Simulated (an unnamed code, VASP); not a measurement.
**V2O5 in VASP and in the unnamed code**

```
V O
1.0
     5.90847    0.00000    0.00000
    -2.95423    5.11688    0.00000
     0.00000    0.00000    4.71337
V O
2 5
Direct
  0.33333 0.66667 0.57156
  0.66667 0.33333 0.57156
  0.33333 0.66667 0.90847
  0.00000 0.50000 0.46116
  0.50000 0.50000 0.46116
  0.50000 0.00000 0.46116
  0.66667 0.33333 0.90848
```

Alike in both runs: functional PBE; k mesh 3 × 3 × 4; occupations gaussian, width 0.1 eV; collinear spin.

The unnamed code relaxed the structure, and its values are those at the end. VASP's run is a single point on that final structure, the one shown.

|  | VASP | unnamed code |
| --- | --- | --- |
| version | VASP 6.6.1 | unnamed code |
| potentials or method | VASP PAW PBE potentials, release 64 (V_sv, O), cutoff 520 eV | scalar-relativistic, plane waves, PAW |
| valence electrons in the cell | 56 | 56 |

|  | VASP | unnamed code | unnamed code less VASP |
| --- | --- | --- | --- |
| gap on the k mesh at the Fermi level (eV) | 2.70 | 2.72 | +0.024 |
| least direct gap on the mesh (eV) | 2.85 | 2.87 | +0.024 |
| pressure (GPa) | 0.9 | 0.1 | -0.79 |
| rms of the force components (eV/Å) | 0.190 | 0.001 | -0.1887 |
| net moment per atom (μB) | 0.00 | 0.00 | 0.000 |

One of these differences is far larger than is usual between the two programs; its cause wasn't traced. The unnamed code's warnings: seeded moment not kept.

Cost of the runs:

- unnamed code: 241 s of wall time on 1 thread of an Arm Neoverse V1, started by `dft run input.yaml --threads 1 --pin off --max-ram 2560MiB --backend cpu --events-out ev --progress --plain --runs-dir out`.

Each time is that of a single run on a shared host, so it is rough. The unnamed code's time covers its whole relaxation, of 14 steps. The unnamed code was a development build.
